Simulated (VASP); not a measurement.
# NiO in VASP: further runs, part 2 of 2

VASP 6.6.1. The steps go on from the part before.

**5. Relaxation of shape and atoms at fixed volume, PBE (9.17 Å³/atom)**

This run uses another cell than the first one, of 9.17 Å³/atom.

INCAR reads:

```
PREC = Accurate
ENCUT = 600
EDIFF = 1E-6
ISMEAR = 0
SIGMA = 0.05
LREAL = F
LASPH = T
NELM = 60
ALGO = Normal
ISIF = 4
LWAVE = F
LCHARG = F
GGA = PE
IBRION = 2
NSW = 60
EDIFFG = -0.01
```

KPOINTS reads:

```
regular mesh
0
Gamma
  14 14 14
```

POSCAR reads:

```
NiO
1.0
    1.4802574848      0.8546270573      2.4172370492
   -1.4802574848      0.8546270573      2.4172370492
    0.0000000000     -1.7092541146      2.4172370492
Ni O
1 1
Direct
    1.0000000000      0.0000000000      0.0000000000
    0.5000000000      0.5000000000      0.5000000000
```

Potentials or basis: VASP PAW PBE potentials, release 64 (Ni, O).

Command:

```bash
> cat potpaw_PBE.64/Ni/POTCAR potpaw_PBE.64/O/POTCAR > POTCAR
> mpirun -np 1 vasp_std > vasp.out
```

OUTCAR:

```text
PREC = Accurate
   ENCUT = 600
   EDIFF = 1E-6
   ISMEAR = 0
   LREAL = F
   LASPH = T
   NELM = 60
   ISIF = 4
   GGA = PE
   IBRION = 2
   NSW = 60
   EDIFFG = -0.01

 ion  position               nearest neighbor table
   1  0.000  0.000  0.000-   2 2.09   2 2.09   2 2.09   2 2.09   2 2.09   2 2.09
   2  0.500  0.500  0.500-   1 2.09   1 2.09   1 2.09   1 2.09   1 2.09   1 2.09

  LATTYP: Found a face centered cubic cell.
 ALAT       =     4.1867850626

  Lattice vectors:

 A1 = (   1.4802574848,   0.8546270573,   2.4172370492)
[... 541 lines left out ...]
     10      12.7829      0.00000
     11      20.3910      0.00000
     12      22.2909      0.00000

 [... further k-points ...]
[... 5 lines left out ...]
  --------------------------------------------------------------------------------------
  -------------------------------------------------------------------------------------
  Total       -0.4390793     -0.4390793     -0.4390745     -0.0000000      0.0000000      0.0000000
  in kB      -38.3415075    -38.3415075    -38.3410855     -0.0000000      0.0000000      0.0000000
  external PRESSURE =     -38.3413668 kB  Pullay stress =       0.0000000 kB

 VOLUME and BASIS-vectors are now :
 -----------------------------------------------------------------------------
  energy-cutoff  :      600.00
  volume of cell :       18.35
      direct lattice vectors                 reciprocal lattice vectors
     1.480257485  0.854627057  2.417237049     0.337779072  0.195016838  0.137898488
    -1.480257485  0.854627057  2.417237049    -0.337779072  0.195016838  0.137898488
     0.000000000 -1.709254115  2.417237049     0.000000000 -0.390033677  0.137898488

 POSITION                                       TOTAL-FORCE (eV/Angst)
 -----------------------------------------------------------------------------------
      0.00000      0.00000      0.00000        -0.000000      0.000000     -0.000000
      0.00000      0.00000      3.62586         0.000000     -0.000000      0.000000
 -----------------------------------------------------------------------------------
    total drift:                               -0.000000      0.000000     -0.000000

  FREE ENERGIE OF THE ION-ELECTRON SYSTEM (eV)
  ---------------------------------------------------
  free  energy   TOTEN  =       -11.3779703333 eV

  energy  without entropy=      -11.3748312368  energy(sigma->0) =      -11.37640079

 reached required accuracy - stopping structural energy minimisation
```

CONTCAR:

```text
NiO
   1.00000000000000
     1.4802574848000001    0.8546270573000000    2.4172370492000002
    -1.4802574848000001    0.8546270573000000    2.4172370492000002
     0.0000000000000000   -1.7092541146000000    2.4172370492000002
  Ni              O
     1     1
Direct
     0.0000000000000000    0.0000000000000000    0.0000000000000000
     0.5000000000000000    0.5000000000000000    0.5000000000000000

  0.00000000E+00  0.00000000E+00  0.00000000E+00
  0.00000000E+00  0.00000000E+00  0.00000000E+00
```

It took 8.8 s on 1 thread of Intel Xeon 6975P-C (Granite Rapids), shared host; peak memory 0.15 GiB.

Results:

```yaml
Free_energy: -11.3780 eV
Pressure_after_relaxing: -3.8 GPa
Band_gap_on_the_k_mesh: zero (bands 8 and 9 overlap by 2.79 eV)
```

Final structure:
```
CELL_PARAMETERS angstrom
1.48026 0.85463 2.41724
-1.48026 0.85463 2.41724
0.00000 -1.70925 2.41724
ATOMIC_POSITIONS crystal
Ni 0.00000 0.00000 0.00000
O 0.50000 0.50000 0.50000
```

Caveat: the relaxation stopped at its first step, so nothing moved; the run has no spin polarisation; semilocal functionals often make such compounds metallic where correlation or magnetic order opens a gap, which also shifts bond lengths. Spin polarisation is off, so any magnetic state and its effect on volume and gap are missing.

**6. Relaxation of shape and atoms at fixed volume, PBE (9.35 Å³/atom)**

This run uses another cell than the first one, of 9.35 Å³/atom.

INCAR reads:

```
SYSTEM = NiO
ALGO     = Normal         ! electronic algorithm
EDIFF    = 1E-6           ! SCF threshold, eV
EDIFFG   = -0.01          ! ionic threshold
ENCUT    = 600            ! plane-wave cutoff, eV
GGA      = PE             ! functional
IBRION   = 2              ! ionic algorithm
ISIF     = 4              ! what is computed and relaxed
ISMEAR   = 0              ! smearing method
LASPH    = .TRUE.         ! aspherical terms in the spheres
LCHARG   = .FALSE.        ! write CHGCAR
LREAL    = .FALSE.        ! projectors in reciprocal space
LWAVE    = .FALSE.        ! write WAVECAR
NELM     = 80             ! most SCF steps
NSW      = 60             ! ionic steps
PREC     = Accurate       ! precision mode
SIGMA    = 0.05           ! smearing width, eV
```

KPOINTS reads:

```
k-points
0
G
  14 14 14
  0 0 0
```

POSCAR reads:

```
NiO
1.0
    1.4898698157      0.8601767392      2.4329338335
   -1.4898698157      0.8601767392      2.4329338335
    0.0000000000     -1.7203534783      2.4329338335
Ni O
1 1
Direct
    1.0000000000      0.0000000000      0.0000000000
    0.5000000000      0.5000000000      0.5000000000
```

Potentials or basis: VASP PAW PBE potentials, release 64 (Ni, O).

Command:

```bash
> cat potpaw_PBE.64/Ni/POTCAR potpaw_PBE.64/O/POTCAR > POTCAR
> mpirun -np 1 vasp_std > vasp.out
```

OUTCAR:

```text
SYSTEM = NiO
   EDIFF = 1E-6
   EDIFFG = -0.01
   ENCUT = 600
   GGA = PE
   IBRION = 2
   ISIF = 4
   ISMEAR = 0
   LASPH = .TRUE.
   LREAL = .FALSE.
   NELM = 80
   NSW = 60
   PREC = Accurate

 ion  position               nearest neighbor table
   1  0.000  0.000  0.000-   2 2.11   2 2.11   2 2.11   2 2.11   2 2.11   2 2.11
   2  0.500  0.500  0.500-   1 2.11   1 2.11   1 2.11   1 2.11   1 2.11   1 2.11

  LATTYP: Found a face centered cubic cell.
 ALAT       =     4.2139727404

  Lattice vectors:

 A1 = (   1.4898698157,   0.8601767392,   2.4329338335)
 A2 = (  -1.4898698157,   0.8601767392,   2.4329338335)
 A3 = (   0.0000000000,  -1.7203534783,   2.4329338335)

Analysis of symmetry for initial positions (statically):
=====================================================================
 Subroutine PRICEL returns:
 Original cell was already a primitive cell.

 Routine SETGRP: Setting up the symmetry group for a
 face centered cubic supercell.

 Subroutine GETGRP returns: Found 48 space group operations
 (whereof 48 operations were pure point group operations)
 out of a pool of 48 trial point group operations.

The static configuration has the point symmetry O_h .

Analysis of symmetry for dynamics (positions and initial velocities):
=====================================================================
 Subroutine PRICEL returns:
 Original cell was already a primitive cell.

 Routine SETGRP: Setting up the symmetry group for a
 face centered cubic supercell.

 Subroutine GETGRP returns: Found 48 space group operations
 (whereof 48 operations were pure point group operations)
 out of a pool of 48 trial point group operations.

The dynamic configuration has the point symmetry O_h .

 Subroutine INISYM returns: Found 48 space group operations
 (whereof 48 operations are pure point group operations),
 and found     1 'primitive' translations

[... 116 lines left out ...]
  Fermi-wavevector in a.u.,A,eV,Ry     =   1.553969  2.936575 32.855609  2.414819
  Thomas-Fermi vector in A             =   2.658123
   LORBIT       =      0    0 simple, 1 ext, 2 COOP (PROOUT), +10 PAW based schemes
   GGA     = PE    functional components
   LHFCALC =     F    Hartree Fock is set to
   AEXX    =    0.0000 exact exchange contribution
   IVDW    =     0    specifies the selected vdW correction
   LEPSILON=     F    determine dielectric tensor
   LRPA    =     F    only Hartree local field effects (RPA)
 conjugate gradient relaxation of ions
 non-spin polarized calculation
 Gauss-broadening in eV      SIGMA  =   0.05
  energy-cutoff  :      600.00
  volume of cell :       18.71
 maximum number of plane-waves:       637
   NGX = 11   NGY = 11   NGZ = 11

 number of electron      16.0000007 magnetization

 Free energy of the ion-electron system (eV)
  ---------------------------------------------------
  ext. energy  EPLUGINS =         0.00000000
  ---------------------------------------------------
  free energy    TOTEN  =       -11.36585676 eV

  energy without entropy =      -11.36273889  energy(sigma->0) =      -11.36429782

 E-fermi :   7.4262     XC(G=0): -12.5289

 val. band max:        7.4178511489   @ k =  -0.3571   0.2857   0.1429
 cond. band min:       7.4294069859   @ k =   0.2857   0.0714   0.0000
 fundamental gap:      0.0115558370
 Fermi energy:         7.4261711867

 k-point     1 :       0.0000    0.0000    0.0000
  band No.  band energies     occupation
      1     -12.7259      2.00000
      2       4.4732      2.00000
      3       4.4732      2.00000
      4       4.4732      2.00000
      5       5.6946      2.00000
      6       5.6946      2.00000
      7       5.6946      2.00000
      8       5.9986      2.00000
      9       5.9986      2.00000
     10       8.9815      0.00000
     11      25.2488      0.00000
     12      26.3868      0.00000
[... 331 lines left out ...]
 k-point    24 :       0.2857    0.1429    0.0000
  band No.  band energies     occupation
      1     -12.0591      2.00000
      2       1.3841      2.00000
      3       3.0350      2.00000
      4       3.2746      2.00000
      5       5.6522      2.00000
      6       6.2684      2.00000
      7       6.5079      2.00000
      8       6.9857      2.00000
      9       7.6019      0.00000
     10      12.3869      0.00000
     11      20.0062      0.00000
     12      21.8642      0.00000

 [... further k-points ...]
[... 5 lines left out ...]
  --------------------------------------------------------------------------------------
  -------------------------------------------------------------------------------------
  Total       -0.8544364     -0.8544364     -0.8544270     -0.0000000     -0.0000000     -0.0000000
  in kB      -73.1766879    -73.1766879    -73.1758826     -0.0000000     -0.0000000     -0.0000000
  external PRESSURE =     -73.1764195 kB  Pullay stress =       0.0000000 kB

 VOLUME and BASIS-vectors are now :
 -----------------------------------------------------------------------------
  energy-cutoff  :      600.00
  volume of cell :       18.71
      direct lattice vectors                 reciprocal lattice vectors
     1.489869816  0.860176739  2.432933833     0.335599792  0.193758630  0.137008795
    -1.489869816  0.860176739  2.432933833    -0.335599792  0.193758630  0.137008795
     0.000000000 -1.720353478  2.432933833     0.000000000 -0.387517260  0.137008795

 POSITION                                       TOTAL-FORCE (eV/Angst)
 -----------------------------------------------------------------------------------
      0.00000      0.00000      0.00000         0.000000      0.000000     -0.000000
      0.00000      0.00000      3.64940        -0.000000     -0.000000      0.000000
 -----------------------------------------------------------------------------------
    total drift:                               -0.000000      0.000000     -0.000000

  FREE ENERGIE OF THE ION-ELECTRON SYSTEM (eV)
  ---------------------------------------------------
  free  energy   TOTEN  =       -11.3658567568 eV

  energy  without entropy=      -11.3627388910  energy(sigma->0) =      -11.36429782

 reached required accuracy - stopping structural energy minimisation
```

It took 8.7 s on 1 thread of Intel Xeon 6975P-C (Granite Rapids), shared host; peak memory 0.16 GiB.

What came out:

```yaml
Free_energy: -11.3659 eV
Pressure_after_relaxing: -7.3 GPa
Band_gap_on_the_k_mesh: zero (bands 8 and 9 overlap by 2.71 eV)
```

Final structure:
```cif
data_structure
_symmetry_space_group_name_H-M 'P 1'
_symmetry_Int_Tables_number 1
_cell_length_a 2.9797
_cell_length_b 2.9797
_cell_length_c 2.9797
_cell_angle_alpha 60.000
_cell_angle_beta 60.000
_cell_angle_gamma 60.000
_cell_volume 18.71
loop_
_atom_site_label
_atom_site_type_symbol
_atom_site_fract_x
_atom_site_fract_y
_atom_site_fract_z
_atom_site_occupancy
Ni1 Ni 0.00000 0.00000 0.00000 1
O1 O 0.50000 0.50000 0.50000 1
```

Levels at points of the mesh, in eV from the Fermi level:
| k point | band 6 | band 7 | band 8 | band 9 | band 10 | band 11 |
| --- | --- | --- | --- | --- | --- | --- |
| (0.00, 0.00, 0.00) | -1.73 | -1.73 | -1.43 | -1.43 | 1.56 | 17.82 |
| (0.50, 0.00, 0.00) | -0.95 | -0.60 | 1.28 | 1.28 | 5.67 | 9.87 |
| (0.50, 0.50, 0.00) | -1.06 | -0.70 | -0.70 | -0.59 | 6.33 | 10.44 |

Caveat: the relaxation stopped at its first step, so nothing moved; the run has no spin polarisation; semilocal functionals often make such compounds metallic where correlation or magnetic order opens a gap, which also shifts bond lengths. Spin polarisation is off, so any magnetic state and its effect on volume and gap are missing.

**7. Summary**

```csv
task,cell,gap on the mesh (eV),pressure (GPa)
relaxation of cell and atoms,"relaxed from a = 2.862 Å, angles 60.3°, 2 atoms",none,-0.1
relaxation of shape and atoms at fixed volume,"relaxed from a = 2.901 Å, angles 60.0°, 2 atoms",none,9.2
relaxation of shape and atoms at fixed volume,"relaxed from a = 2.921 Å, angles 60.0°, 2 atoms",none,4.3
relaxation of shape and atoms at fixed volume,"relaxed from a = 2.961 Å, angles 60.0°, 2 atoms",none,-3.8
relaxation of shape and atoms at fixed volume,"relaxed from a = 2.980 Å, angles 60.0°, 2 atoms",none,-7.3
```

Alike in all rows: level PBE; potentials or basis VASP PAW PBE potentials, release 64 (Ni, O); no spin polarisation; k mesh 14 × 14 × 14; cutoff (eV) 600; smearing gaussian 0.05 eV.

Caveats: the run has no spin polarisation; semilocal functionals often make such compounds metallic where correlation or magnetic order opens a gap, which also shifts bond lengths; the relaxation stopped at its first step, so nothing moved (at least some runs).

Absolute energies hang on the potentials; compare differences alone.
